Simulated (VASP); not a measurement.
# BeS (Pbam) in VASP: notebook

The runs below take BeS through single point, with PBE.

All numbers are computed with VASP 6.6.1; they aren't measurements. Logs are shortened: lines on timing, memory, paths and dates and some standing lists are left out, and cuts for length are marked.

## Step 1: The cell of the first run

The structure is orthorhombic, space group Pbam (No. 55). The conventional cell has a = 5.322 Å, b = 10.969 Å, c = 3.145 Å, α = 90.00°, β = 90.00°, γ = 90.00°. Be (site symmetry m) has 4 S at 1.92 to 1.97 Å within 2.5 Å. Be (site symmetry m) has 4 S at 1.92 to 1.96 Å within 2.5 Å. Within 2.5 Å of S (site symmetry m) lie 4 Be at 1.92 to 1.97 Å. S (site symmetry m) has 4 Be at 1.92 to 1.96 Å within 2.5 Å.

The cell was generated, and may not be a known phase.

## Step 2: Single point, PBE

Input file INCAR:

```
PREC = Accurate
ENCUT = 520
EDIFF = 1E-7
ISMEAR = 0
SIGMA = 0.1
LREAL = Auto
LASPH = T
NELM = 100
ALGO = Normal
ISIF = 2
LWAVE = F
LCHARG = T
GGA = PE
LELF = T
LVHAR = T
NBANDS = 46
```

Input file KPOINTS:

```
Automatic mesh
0
Gamma
  4 2 6
```

Input file POSCAR:

```
BeS
1.0
    5.3222847800      0.0000000000      0.0000000000
    0.0000000000     10.9688796800      0.0000000000
    0.0000000000      0.0000000000      3.1447361100
Be S
8 8
Direct
    0.8148029400      0.6665878300      0.0000000000
    0.3148029400      0.8334121700      0.0000000000
    0.8155520400      0.9108229500      0.5000000000
    0.3155520400      0.5891770500      0.5000000000
    0.1851970600      0.3334121700      0.0000000000
    0.6851970600      0.1665878300      0.0000000000
    0.1844479600      0.0891770500      0.5000000000
    0.6844479600      0.4108229500      0.5000000000
    0.6851970600      0.8334121700      0.0000000000
    0.1851970600      0.6665878300      0.0000000000
    0.6844479600      0.5891770500      0.5000000000
    0.1844479600      0.9108229500      0.5000000000
    0.3148029400      0.1665878300      0.0000000000
    0.8148029400      0.3334121700      0.0000000000
    0.3155520400      0.4108229500      0.5000000000
    0.8155520400      0.0891770500      0.5000000000
```

Potentials or basis: VASP PAW PBE potentials, release 64 (Be, S).

Launch:

```console
$ cat potpaw_PBE.64/Be/POTCAR potpaw_PBE.64/S/POTCAR > POTCAR
$ mpirun -np 1 vasp_std > vasp.out
```

OUTCAR:

```text
PREC = Accurate
   ENCUT = 520
   EDIFF = 1E-7
   ISMEAR = 0
   LREAL = Auto
   LASPH = T
   NELM = 100
   ISIF = 2
   GGA = PE

 ion  position               nearest neighbor table
   1  0.815  0.667  0.000-  11 1.92  11 1.92   9 1.96  10 1.97
   2  0.315  0.833  0.000-  12 1.92  12 1.92  10 1.96   9 1.97
   3  0.816  0.911  0.500-   9 1.92   9 1.92  16 1.96  12 1.96
   4  0.316  0.589  0.500-  10 1.92  10 1.92  15 1.96  11 1.96
   5  0.185  0.333  0.000-  15 1.92  15 1.92  13 1.96  14 1.97
   6  0.685  0.167  0.000-  16 1.92  16 1.92  14 1.96  13 1.97
   7  0.184  0.089  0.500-  13 1.92  13 1.92  12 1.96  16 1.96
   8  0.684  0.411  0.500-  14 1.92  14 1.92  11 1.96  15 1.96
   9  0.685  0.833  0.000-   3 1.92   3 1.92   1 1.96   2 1.97
  10  0.185  0.667  0.000-   4 1.92   4 1.92   2 1.96   1 1.97
  11  0.684  0.589  0.500-   1 1.92   1 1.92   8 1.96   4 1.96  15 2.77
  12  0.184  0.911  0.500-   2 1.92   2 1.92   7 1.96   3 1.96  16 2.77
  13  0.315  0.167  0.000-   7 1.92   7 1.92   5 1.96   6 1.97
  14  0.815  0.333  0.000-   8 1.92   8 1.92   6 1.96   5 1.97
  15  0.316  0.411  0.500-   5 1.92   5 1.92   4 1.96   8 1.96  11 2.77
  16  0.816  0.089  0.500-   6 1.92   6 1.92   3 1.96   7 1.96  12 2.77

  LATTYP: Found a simple orthorhombic cell.
 ALAT       =     3.1447361100
 B/A-ratio  =     1.6924424161
 C/A-ratio  =     3.4880127605

  Lattice vectors:

 A1 = (   0.0000000000,   0.0000000000,   3.1447361100)
 A2 = (   5.3222847800,   0.0000000000,   0.0000000000)
 A3 = (   0.0000000000,  10.9688796800,   0.0000000000)

Analysis of symmetry for initial positions (statically):
=====================================================================
 Subroutine PRICEL returns:
 Original cell was already a primitive cell.

 Routine SETGRP: Setting up the symmetry group for a
 simple orthorhombic supercell.

 Subroutine GETGRP returns: Found  8 space group operations
 (whereof  4 operations were pure point group operations)
 out of a pool of  8 trial point group operations.

The static configuration has the point symmetry C_2h.
 The point group associated with its full space group is D_2h.

Analysis of symmetry for dynamics (positions and initial velocities):
=====================================================================
 Subroutine PRICEL returns:
 Original cell was already a primitive cell.

 Routine SETGRP: Setting up the symmetry group for a
 simple orthorhombic supercell.

 Subroutine GETGRP returns: Found  8 space group operations
 (whereof  4 operations were pure point group operations)
 out of a pool of  8 trial point group operations.

The dynamic configuration has the point symmetry C_2h.
 The point group associated with its full space group is D_2h.

 Subroutine INISYM returns: Found  8 space group operations
 (whereof  4 operations are pure point group operations),
 and found     1 'primitive' translations

----------------------------------------------------------------------------------------

                                     Primitive cell

  volume of cell :     183.5881

  direct lattice vectors                    reciprocal lattice vectors
     5.322284780  0.000000000  0.000000000     0.187889232  0.000000000  0.000000000
     0.000000000 10.968879680  0.000000000     0.000000000  0.091167013  0.000000000
     0.000000000  0.000000000  3.144736110     0.000000000  0.000000000  0.317991706

  length of vectors
     5.322284780 10.968879680  3.144736110     0.187889232  0.091167013  0.317991706

  position of ions in fractional coordinates (direct lattice)
     0.814802940  0.666587830  0.000000000
     0.314802940  0.833412170  0.000000000
     0.815552040  0.910822950  0.500000000
     0.315552040  0.589177050  0.500000000
     0.185197060  0.333412170  0.000000000
     0.685197060  0.166587830  0.000000000
[... 8 lines left out ...]
     0.315552040  0.410822950  0.500000000
     0.815552040  0.089177050  0.500000000

  ion indices of the primitive-cell ions
   primitive index   ion index
                 1           1
                 2           2
                 3           3
                 4           4
                 5           5
                 6           6
[... 8 lines left out ...]
                15          15
                16          16

----------------------------------------------------------------------------------------

 KPOINTS: Automatic mesh

Automatic generation of k-mesh.
 Grid dimensions read from file:
 generate k-points for:    4    2    6

 Generating k-lattice:

  Cartesian coordinates                     Fractional coordinates (reciprocal lattice)
     0.046972308  0.000000000  0.000000000     0.250000000  0.000000000  0.000000000
     0.000000000  0.045583507  0.000000000     0.000000000  0.500000000  0.000000000
     0.000000000  0.000000000  0.052998618     0.000000000  0.000000000  0.166666667

  Length of vectors
     0.046972308  0.045583507  0.052998618

  Shift w.r.t. Gamma in fractional coordinates (k-lattice)
     0.000000000  0.000000000  0.000000000

 Subroutine IBZKPT returns following result:
 ===========================================

 Found     24 irreducible k-points:

 Following reciprocal coordinates:
            Coordinates               Weight
  0.000000  0.000000  0.000000      1.000000
  0.250000  0.000000  0.000000      2.000000
  0.500000  0.000000  0.000000      1.000000
  0.000000  0.500000  0.000000      1.000000
  0.250000  0.500000  0.000000      2.000000
  0.500000  0.500000  0.000000      1.000000
[... 16 lines left out ...]
  0.250000  0.500000  0.500000      2.000000
  0.500000  0.500000  0.500000      1.000000
   k-points           NKPTS =     24   k-points in BZ     NKDIM =     24   number of bands    NBANDS=     46
   number of dos      NEDOS =    301   number of ions     NIONS =     16
   total plane-waves  NPLWV =  80640
   dimension x,y,z NGX =    40 NGY =   84 NGZ =   24
   dimension x,y,z NGXF=    80 NGYF=  168 NGZF=   48
   ions per type =               8   8
   NGX,Y,Z   is equivalent  to a cutoff of  12.49, 12.73, 12.69 a.u.
   NGXF,Y,Z  is equivalent  to a cutoff of  24.99, 25.46, 25.38 a.u.
 SYSTEM =  unknown system
   PREC   = accura    normal or accurate (medium, high low for compatibility)
   ISTART =      0    job   : 0-new  1-cont  2-samecut
   ICHARG =      2    charge: 1-file 2-atom 10-const
   ISPIN  =      1    spin polarized calculation?
   LNONCOLLINEAR =      F non collinear calculations
   LSORBIT =      F    spin-orbit coupling
   LASPH  =      T    aspherical Exc in radial PAW
   ENCUT  =  520.0 eV  38.22 Ry    6.18 a.u.   9.90 20.39  5.85*2*pi/ulx,y,z
   NELM   =    100;   NELMIN=  2; NELMDL= -5     # of ELM steps
   EDIFF  = 0.1E-06   stopping-criterion for ELM
   LREAL  =      T    real-space projection
   EDIFFG = 0.1E-05   stopping-criterion for IOM
   NSW    =      0    number of steps for IOM
   IBRION =     -1    ionic relax: 0-MD 1-quasi-New 2-CG
   NFREE  =      0    steps in history (QN), initial steepest desc. (CG)
   ISIF   =      2    stress and relaxation
   ISYM   =      2    0-nonsym 1-usesym 2-fastsym
   POTIM  = 0.5000    time-step for ionic-motion
   TEBEG  =    0.0;   TEEND  =   0.0 temperature during run
   PSTRESS=    0.0 pullay stress
   NELECT =      64.0000    total number of electrons
   NUPDOWN=      -1.0000    fix difference up-down
   EMIN   =  10.00;   EMAX   =-10.00  energy-range for DOS
   EFERMI =   0.00;   METHOD = LEGACY
   ISMEAR =     0;   SIGMA  =   0.10  broadening in eV -4-tet -1-fermi 0-gaus
   EFERMI_NEDOS =   21; number of points for ismear=-14 and -15
   IALGO  =     38    algorithm
   IMIX   =      4    mixing-type and parameters
     AMIX     =   0.40;   BMIX     =  1.00
     AMIX_MAG =   1.60;   BMIX_MAG =  1.00
  volume/ion in A,a.u.               =      11.47        77.43
  Fermi-wavevector in a.u.,A,eV,Ry     =   1.152179  2.177303 18.061958  1.327516
  Thomas-Fermi vector in A             =   2.288832
   LORBIT       =      0    0 simple, 1 ext, 2 COOP (PROOUT), +10 PAW based schemes
   GGA     = PE    functional components
   LHFCALC =     F    Hartree Fock is set to
   AEXX    =    0.0000 exact exchange contribution
   IVDW    =     0    specifies the selected vdW correction
   LEPSILON=     F    determine dielectric tensor
   LRPA    =     F    only Hartree local field effects (RPA)
 non-spin polarized calculation
 Gauss-broadening in eV      SIGMA  =   0.10
  energy-cutoff  :      520.00
  volume of cell :      183.59
 maximum number of plane-waves:      4976
 NGX is ok and might be reduce to    40

 number of electron      64.0000014 magnetization

 Free energy of the ion-electron system (eV)
  ---------------------------------------------------
  ext. energy  EPLUGINS =         0.00000000
  ---------------------------------------------------
  free energy    TOTEN  =       -74.05244269 eV

  energy without entropy =      -74.05244269  energy(sigma->0) =      -74.05244269

 E-fermi :   7.3168     XC(G=0): -10.6127

 val. band max:        6.8732084227   @ k =   0.0000   0.0000   0.0000
 cond. band min:       9.5964328284   @ k =   0.0000   0.0000   0.3333
 fundamental gap:      2.7232244057
 Fermi energy:         7.3168462183

 k-point     1 :       0.0000    0.0000    0.0000
  band No.  band energies     occupation
      1      -8.8046      2.00000
      2      -8.0310      2.00000
      3      -7.9776      2.00000
      4      -6.5443      2.00000
      5      -6.3503      2.00000
      6      -6.3161      2.00000
[... 36 lines left out ...]
     43      13.0376      0.00000
     44      13.3750      0.00000

 k-point     2 :       0.2500    0.0000    0.0000
  band No.  band energies     occupation
      1      -8.5953      2.00000
      2      -7.8388      2.00000
      3      -7.8328      2.00000
      4      -6.9590      2.00000
      5      -6.6296      2.00000
      6      -6.4283      2.00000
[... 1026 lines left out ...]
 k-point    24 :       0.5000    0.5000    0.5000
  band No.  band energies     occupation
      1      -6.6161      2.00000
      2      -6.6161      2.00000
      3      -6.1332      2.00000
      4      -6.1332      2.00000
      5      -6.1009      2.00000
      6      -6.1009      2.00000
[... 36 lines left out ...]
     43      12.6785      0.00000
     44      12.6785      0.00000
 [bands above 44 left out]

------------------------ aborting loop because EDIFF is reached ----------------------------------------

  FORCE on cell =-STRESS in cart. coord.  units (eV):
  Direction    XX          YY          ZZ          XY          YZ          ZX
  --------------------------------------------------------------------------------------
  -------------------------------------------------------------------------------------
  Total       40.8418698     43.1952375     47.2463911      0.0000000      0.0000000      0.0000000
  in kB      356.4278326    376.9657213    412.3202210      0.0000000      0.0000000      0.0000000
  external PRESSURE =     381.9045916 kB  Pullay stress =       0.0000000 kB

 VOLUME and BASIS-vectors are now :
 -----------------------------------------------------------------------------
  energy-cutoff  :      520.00
  volume of cell :      183.59
      direct lattice vectors                 reciprocal lattice vectors
     5.322284780  0.000000000  0.000000000     0.187889232  0.000000000  0.000000000
     0.000000000 10.968879680  0.000000000     0.000000000  0.091167013  0.000000000
     0.000000000  0.000000000  3.144736110     0.000000000  0.000000000  0.317991706

 POSITION                                       TOTAL-FORCE (eV/Angst)
 -----------------------------------------------------------------------------------
      4.33661      7.31172      0.00000         0.428927      0.269502     -0.000000
      1.67547      9.14160      0.00000         0.428927     -0.269502      0.000000
      4.34060      9.99071      1.57237         0.107291      0.237957     -0.000000
      1.67946      6.46261      1.57237         0.107291     -0.237957      0.000000
      0.98567      3.65716      0.00000        -0.428927     -0.269502      0.000000
      3.64681      1.82728      0.00000        -0.428927      0.269502     -0.000000
[... 8 lines left out ...]
      1.67946      4.50627      1.57237        -0.970303     -0.244097      0.000000
      4.34060      0.97817      1.57237        -0.970303      0.244097      0.000000
 -----------------------------------------------------------------------------------
    total drift:                                0.000000     -0.000000     -0.000000

  FREE ENERGIE OF THE ION-ELECTRON SYSTEM (eV)
  ---------------------------------------------------
  free  energy   TOTEN  =       -74.0524426934 eV

  energy  without entropy=      -74.0524426934  energy(sigma->0) =      -74.05244269
```

Run time: 4.9 min. Hardware: 1 thread of AMD EPYC 9R14 (Zen 4), shared host; peak memory 0.29 GiB.

Results:

```
Free energy            : -74.0524 eV
Pressure               : 38.2 GPa
Largest force          : 1.001 eV/Å
Band gap on the k mesh : 2.72 eV (least direct gap 3.70 eV)
```

Forces in eV/Å, atoms in the order of the input:
```
Be   0.429  0.270  0.000
Be   0.429 -0.270  0.000
Be   0.107  0.238  0.000
Be   0.107 -0.238  0.000
Be  -0.429 -0.270  0.000
Be  -0.429  0.270  0.000
Be  -0.107 -0.238  0.000
Be  -0.107  0.238  0.000
S   -0.498  0.084  0.000
S   -0.498 -0.084  0.000
S    0.970  0.244  0.000
S    0.970 -0.244  0.000
S    0.498 -0.084  0.000
S    0.498  0.084  0.000
S   -0.970 -0.244  0.000
S   -0.970  0.244  0.000
```

Caveat: the stress differs along the axes, from 36 to 41 GPa; forces of over 1 eV/Å act on the atoms, so gaps and moduli don't describe the material at rest. A k mesh can miss the band edges.

## Step 3: Single point, PBE

This run uses another cell than the first one, of 14.78 Å³/atom.

Input file INCAR:

```
SYSTEM = BeS
  PREC = Accurate
  ENCUT = 520
  EDIFF = 1E-6
  ISMEAR = 0
  SIGMA = 0.1
  LREAL = Auto
  LASPH = .True.
  NELM = 60
  ALGO = Normal
  ISIF = 2
  LWAVE = .False.
  LCHARG = .False.
  GGA = PE
  NBANDS = 46
```

Input file KPOINTS:

```
Automatic mesh
0
Gamma
  4 2 6
  0 0 0
```

Input file POSCAR:

```
BeS
1.0
    5.7292372344      0.0000000000      0.0000000000
    0.0000000000     11.9520642367      0.0000000000
    0.0000000000      0.0000000000      3.4541896990
Be S
8 8
Direct
    0.8369501713      0.6669326184      0.0000000000
    0.3369501713      0.8330673816      0.0000000000
    0.8389133487      0.9115441617      0.5000000000
    0.3389133487      0.5884558383      0.5000000000
    0.1630498287      0.3330673816      0.0000000000
    0.6630498287      0.1669326184      0.0000000000
    0.1610866513      0.0884558383      0.5000000000
    0.6610866513      0.4115441617      0.5000000000
    0.7083207173      0.8334196266      0.0000000000
    0.2083207173      0.6665803734      0.0000000000
    0.7101969337      0.5878139525      0.5000000000
    0.2101969337      0.9121860475      0.5000000000
    0.2916792827      0.1665803734      0.0000000000
    0.7916792827      0.3334196266      0.0000000000
    0.2898030663      0.4121860475      0.5000000000
    0.7898030663      0.0878139525      0.5000000000
```

Potentials or basis: VASP PAW PBE potentials, release 64 (Be, S).

Launch:

```console
$ cat potpaw_PBE.64/Be/POTCAR potpaw_PBE.64/S/POTCAR > POTCAR
$ mpirun -np 1 vasp_std > vasp.out
```

Wall time 5.4 min (1 thread of AMD EPYC 9R14 (Zen 4), shared host); peak memory 0.39 GiB.

The run converged. Its results:

| Item | Value |
| --- | --- |
| Free energy | -79.5672 eV |
| Pressure | 0.1 GPa |
| Largest force | 0.005 eV/Å |
| Band gap on the k mesh | 3.67 eV (least direct gap 4.06 eV) |

Forces in eV/Å, atoms in the order of the input:
```
Be  -0.003 -0.004  0.000
Be  -0.003  0.004  0.000
Be   0.004  0.003  0.000
Be   0.004 -0.003  0.000
Be   0.003  0.004  0.000
Be   0.003 -0.004  0.000
Be  -0.004 -0.003  0.000
Be  -0.004  0.003  0.000
S    0.000  0.003  0.000
S    0.000 -0.003  0.000
S    0.004  0.001  0.000
S    0.004 -0.001  0.000
S    0.000 -0.003  0.000
S    0.000  0.003  0.000
S   -0.004 -0.001  0.000
S   -0.004  0.001  0.000
```

Levels at points of the mesh, in eV from the valence-band top:
| k point | band 29 | band 30 | band 31 | band 32 | band 33 | band 34 | band 35 | band 36 |
| --- | --- | --- | --- | --- | --- | --- | --- | --- |
| (0.00, 0.00, 0.00) | -0.39 | -0.09 | -0.05 | 0.00 | 4.06 | 4.64 | 4.67 | 5.09 |
| (0.50, 0.00, 0.00) | -0.68 | -0.68 | -0.51 | -0.51 | 4.30 | 4.30 | 4.67 | 4.67 |
| (0.00, 0.50, 0.00) | -0.25 | -0.25 | -0.20 | -0.20 | 4.21 | 4.21 | 5.14 | 5.14 |
| (0.50, 0.50, 0.00) | -1.02 | -1.02 | -0.84 | -0.84 | 4.40 | 4.40 | 4.65 | 4.65 |
| (0.00, 0.00, 0.50) | -2.02 | -1.94 | -1.11 | -1.06 | 4.05 | 4.06 | 4.41 | 4.60 |
| (0.50, 0.00, 0.50) | -1.69 | -1.69 | -1.16 | -1.16 | 4.11 | 4.11 | 4.26 | 4.26 |
| (0.00, 0.50, 0.50) | -1.56 | -1.56 | -1.52 | -1.52 | 4.42 | 4.42 | 4.70 | 4.70 |
| (0.50, 0.50, 0.50) | -1.63 | -1.63 | -1.14 | -1.14 | 4.51 | 4.51 | 4.54 | 4.54 |

A k mesh can miss the band edges.

[end of part 1 of 2]
